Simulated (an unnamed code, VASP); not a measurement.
One calculation of HfSi2, two programs

The input INCAR:

```
  ALGO = Normal
  EDIFF = 1E-6
  ENCUT = 500
  GGA = PE
  GGA_COMPAT = F
  ISIF = 2
  ISMEAR = 0
  KPAR = 4
  LASPH = T
  LCHARG = F
  LMAXMIX = 4
  LORBIT = 11
  LORBMOM = T
  LREAL = F
  LSORBIT = T
  LWAVE = F
  MAGMOM = 0 0 0 0 0 0 0 0 0 0 0 0 0 0 0 0 0 0
  NBANDS = 52
  NELM = 200
  PREC = Accurate
  SIGMA = 0.05
```

The input KPOINTS:

```
k-points
0
Gamma
  8 8 8
```

The input POSCAR:

```
HfSi2
1.0
    1.8305822397     -7.2700961312      0.0000000000
    1.8305822397      7.2700961312      0.0000000000
    0.0000000000      0.0000000000      3.6592604413
Hf Si
2 4
Direct
    0.6052735625      0.3947264375      0.2500000000
    0.3947264375      0.6052735625      0.7500000000
    0.9457229409      0.0542770591      0.2500000000
    0.0542770591      0.9457229409      0.7500000000
    0.2501556423      0.7498443577      0.2500000000
    0.7498443577      0.2501556423      0.7500000000
```

Input for the unnamed code:

```yaml
crystal:
  lattice:
    - [1.8305822397, -7.2700961312, 0.0]
    - [1.8305822397, 7.2700961312, 0.0]
    - [0.0, 0.0, 3.6592604413]
  atoms:
    - { symbol: Hf, position: [0.6052735625, 0.3947264375, 0.25] }
    - { symbol: Hf, position: [0.3947264375, 0.6052735625, 0.75] }
    - { symbol: Si, position: [0.9457229409, 0.0542770591, 0.25] }
    - { symbol: Si, position: [0.0542770591, 0.9457229409, 0.75] }
    - { symbol: Si, position: [0.2501556423, 0.7498443577, 0.25] }
    - { symbol: Si, position: [0.7498443577, 0.2501556423, 0.75] }
basis:
  ecutwfc: 420
  ecutrho_ratio: 4
kpoints:
  mp_grid: { grid: [8, 8, 8] }
  band_path:
    path:
      - [[0.0, 0.0, 0.0], [-0.5, 0.5, 0.0], [-0.26585033, 0.73414967, 0.0]]
      - [[0.26585033, 0.26585033, 0.0], [0.0, 0.0, 0.0], [0.0, 0.0, 0.5], [0.26585033, 0.26585033, 0.5]]
      - [[-0.26585033, 0.73414967, 0.5], [-0.5, 0.5, 0.5], [-0.5, 0.5, 0.0]]
      - [[0.0, 0.0, 0.0], [0.0, 0.5, 0.0], [0.0, 0.5, 0.5], [0.0, 0.0, 0.5], [-0.5, 0.5, 0.5]]
    npoints: 10
hamiltonian:
  xc: pbe
scf:
  occupations: { method: gaussian, width: 0.05 }
output:
  forces: true
  stress: true
  eigenvalues: true
  populations: true
  eigenstates:
    nscf_kmesh: { grid: [10, 10, 10] }
    de_dk: true
    e_range: [-2.5, 2.5]
  write_density: true
  write_potential: true
  elf: true
  volumetric_format: npy
magnetization:
  noncollinear: true
  spin_orbit: true
```

Alike in both runs: task single point; functional PBE; k mesh 8 × 8 × 8; occupations gaussian, width 0.05 eV; non-collinear spin, spin-orbit coupling.

|  | VASP | unnamed code |
| --- | --- | --- |
| version | VASP 6.6.1 | unnamed code |
| potentials or method | VASP PAW PBE potentials, release 64 (Hf_pv, Si) | plane waves, PAW |
| plane-wave cutoff (eV) | 500 | 420 |
| valence electrons in the cell | 36 | 68 |

|  | VASP | unnamed code | unnamed code less VASP |
| --- | --- | --- | --- |
| pressure (GPa) | 1.2 | 1.0 | -0.14 |
| rms of the force components (eV/Å) | 0.005 | 0.006 | +0.0016 |

Atom by atom the forces differ by 0.008 eV/Å (rms over components). VASP's potentials hold 36 valence electrons a cell and the unnamed code's 68, so a difference there can come from the potentials and not from the codes.

Run times:

|  | unnamed code | VASP |
| --- | --- | --- |
| wall time | 92 s | not given |
| run on | 8 threads | 4 cores (one MPI rank each) |
| processor | Intel Xeon Platinum 8259CL (Skylake/Cascade Lake) | Intel Xeon Platinum 8488C (Sapphire Rapids) |
| launch command | `dft run input.yaml --threads 8 --pin off --max-ram 15360MiB --backend cpu --events-out ev --progress --plain --runs-dir out` | `mpirun -np 4 vasp_ncl > vasp.out` |

Each time is that of a single run on a shared host, so it is rough. A time includes anything else that the run computed. The unnamed code was a development build. These times show the scale of the cost.
